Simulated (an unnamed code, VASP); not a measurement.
Two plane-wave programs on Ca2Al2O

```
Ca Al O
1.0
     4.41729    0.00000    0.00000
     0.00000    4.41729    0.00000
     0.00000    0.00000    6.62834
Ca Al O
2 2 1
Direct
  0.50000 0.00000 0.00000
  0.00000 0.50000 0.00000
  0.50000 0.00000 0.50000
  0.00000 0.50000 0.50000
  0.50000 0.50000 0.00000
```

Alike in both runs: functional PBE; k mesh 8 × 8 × 6; occupations gaussian, width 0.1 eV; no spin polarisation.

The unnamed code relaxed the structure, and its values are those at the end. VASP's run is a single point on that final structure, the one shown.

|  | VASP | unnamed code |
| --- | --- | --- |
| version | VASP 6.6.1 | unnamed code |
| potentials or method | VASP PAW PBE potentials, release 64 (Ca_sv, Al, O) | scalar-relativistic, plane waves, PAW |
| plane-wave cutoff (eV) | 520 | 420 |
| valence electrons in the cell | 32 | 32 |

VASP gave:

```
gap on the k mesh at the Fermi level (eV) : none
pressure (GPa)                            : 0.2
```

Q: Which values does the unnamed code return?

A: gap on the k mesh at the Fermi level (eV): none; pressure (GPa): 0.0.

A gap of «none» marks a metal or a gap that the smearing closes.

Run times:

- unnamed code: 90 s of wall time on 1 thread of an Intel Xeon at 2.5 GHz (Skylake/Cascade Lake), started by `dft run input.yaml --threads 1 --pin off --max-ram 2560MiB --backend cpu --events-out ev --progress --plain --runs-dir out`.

Each time is that of a single run on a host shared with other jobs, which can slow it. The unnamed code's time covers its whole relaxation, of 4 steps. The unnamed code was a development build. These times show the scale of the cost.
